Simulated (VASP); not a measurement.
ZrH, 4 atoms in the cell. It takes space group P4_2/mmc (No. 131, tetragonal). The conventional cell has a = 3.210 Å, b = 3.210 Å, c = 4.948 Å, α = 90.00°, β = 90.00°, γ = 90.00°. Zr (site symmetry mmm) has 4 H at 2.03 Å within 2.7 Å. H (site symmetry -4m2) has 4 Zr at 2.03 Å and 2 H at 2.47 Å within 2.7 Å.  This cell differs from its parent crystal: equal xx and yy strain of -1 %.

* Program: VASP 6.6.1
* Task: single point
* Functional: PBEsol
* Potentials or basis: VASP PAW PBE potentials, release 64 (Zr_sv, H)
* Cutoff: 500 eV
* k mesh: 9 × 9 × 6
* Occupations: fermi-dirac, width 0.02 eV
* Spin: no spin polarisation
* Dipole correction: no
* Further INCAR settings: ALGO = Normal; EDIFF = 1e-06; NBANDS = 21

Potentials or basis: VASP PAW PBE potentials, release 64 (Zr_sv, H).

Command:

```sh
$ cat potpaw_PBE.64/Zr_sv/POTCAR potpaw_PBE.64/H/POTCAR > POTCAR
$ mpirun -np 1 vasp_std > vasp.out
```

Hardware: 1 thread of Intel Xeon 8259CL, with other jobs on the host.

Question: Estimate the wall time of this run.

Answer: Run time: 32 s on 1 thread of Intel Xeon 8259CL, on a shared host, peak memory 0.19 GiB. Counts: scf iterations 12, k points 60.
